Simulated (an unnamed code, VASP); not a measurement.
# One calculation of ZrOF2, two programs

INCAR

```
SYSTEM = ZrOF2
PREC = Accurate ; ENCUT = 1350
EDIFF = 1E-6 ; ISMEAR = 0
SIGMA = 0.1 ; LREAL = .False.
LASPH = .True. ; NELM = 120
ALGO = Normal ; ISIF = 2
LWAVE = .False. ; LCHARG = .False.
GGA = PE ; NBANDS = 24
GGA_COMPAT = .False.
```

KPOINTS

```
Automatic mesh
0
Gamma
  6 6 4
  0 0 0
```

The input POSCAR:

```
ZrOF2
1.0
    3.0454084400      0.0000000000      0.0000000000
    0.0000000000      3.0454084400      0.0000000000
    0.0000000000      0.0000000000      4.2893733000
Zr O F
1 1 2
Direct
    0.5000000000      0.5000000000      0.5000000000
    0.0000000000      0.0000000000      0.0000000000
    0.5000000000      0.0000000000      0.7382648000
    0.0000000000      0.5000000000      0.2617352000
```

Input for the unnamed code:

```yaml
crystal:
  lattice:
    - [3.04540844, 0.0, 0.0]
    - [0.0, 3.04540844, 0.0]
    - [0.0, 0.0, 4.2893733]
  atoms:
    - { symbol: Zr, position: [0.5, 0.5, 0.5] }
    - { symbol: O, position: [0.0, 0.0, 0.0] }
    - { symbol: F, position: [0.5, 0.0, 0.7382648] }
    - { symbol: F, position: [0.0, 0.5, 0.2617352] }
basis:
  ecutwfc: 420
kpoints:
  mp_grid: { grid: [6, 6, 4] }
hamiltonian:
  xc: pbe
scf:
  occupations: { method: gaussian, width: 0.1 }
  lower_state_search: "off"
output:
  forces: true
  stress: true
  eigenvalues: true
```

Change from the starting cell: species swapped into the AlGaN2 type (P-4m2, No. 115).

Alike in both runs: task single point; functional PBE; k mesh 6 × 6 × 4; occupations gaussian, width 0.1 eV; no spin polarisation.

|  | VASP | unnamed code |
| --- | --- | --- |
| version | VASP 6.6.1 | unnamed code |
| potentials or method | VASP PAW PBE potentials, release 64 (Zr_sv, O_h, F_h) | scalar-relativistic, plane waves, PAW |
| plane-wave cutoff (eV) | 1350 | 420 |
| valence electrons in the cell | 32 | 32 |

```tsv
	VASP	unnamed code	unnamed code less VASP
gap on the k mesh at the Fermi level (eV)	none	none	-
rms of the force components (eV/Å)	0.101	0.032	-0.0686
```

Atom by atom the forces differ by 0.069 eV/Å (rms over components). A gap of «none» marks a metal or a gap that the smearing closes.

The k mesh is coarse, so the values compare programs but aren't converged.

Cost of the runs:

- unnamed code: 1.3 s of wall time on 1 thread of an AMD EPYC 9R45 (Zen 5), started by `dft run input.yaml --threads 1 --pin off --max-ram 2560MiB --backend cpu --events-out ev --progress --plain --runs-dir out`.

Each run was timed once on a shared host, so it is rough. A time includes anything else that the run computed. The unnamed code was a development build.
